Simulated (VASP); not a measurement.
Set up this calculation in VASP 6.6.1, as the native input.

| Property | Result |
| --- | --- |
| Task | single point |
| Functional | LDA |
| Potentials or basis | VASP PAW LDA potentials, release 64 (Sr_sv, Si) |
| Cutoff | 500 eV |
| k mesh | 10 × 10 × 10 |
| Occupations | gaussian, width 0.1 eV |
| Spin | no spin polarisation |
| Dipole correction | no |
| Further INCAR settings | ALGO = Normal; EDIFF = 1e-06; NBANDS = 22 |

The structure of SrSi lies in POSCAR:

```
SrSi
1.0
    2.3493044888     -5.5637163418      0.0000000000
    2.3493044888      5.5637163418      0.0000000000
    0.0000000000      0.0000000000      3.9639160752
Sr Si
2 2
Direct
    0.6400448244      0.3599551756      0.2500000000
    0.3599551756      0.6400448244      0.7500000000
    0.9357164084      0.0642835916      0.2500000000
    0.0642835916      0.9357164084      0.7500000000
```

One way to write it, as run:

INCAR

```
SYSTEM = SrSi
PREC = Accurate
ENCUT = 500
EDIFF = 1E-6
ISMEAR = 0
SIGMA = 0.1
LREAL = .False.
LASPH = .True.
NELM = 120
ALGO = Normal
ISIF = 2
LWAVE = .False.
LCHARG = .False.
NBANDS = 22
GGA_COMPAT = .False.
```

KPOINTS

```
Automatic mesh
0
Gamma
  10 10 10
  0 0 0
```

Potentials or basis: VASP PAW LDA potentials, release 64 (Sr_sv, Si).

Launch:

```sh
$ cat potpaw_LDA.64/Sr_sv/POTCAR potpaw_LDA.64/Si/POTCAR > POTCAR
$ mpirun -np 1 vasp_std > vasp.out
```

Results of the run:

- Pressure: 0.1 GPa
- Largest force: 0.013 eV/Å
- Band gap on the k mesh: zero (bands 14 and 15 overlap by 0.64 eV)

Run time: 7.2 min on 1 thread of Intel Xeon 8481C, on a shared host, peak memory 0.47 GiB.
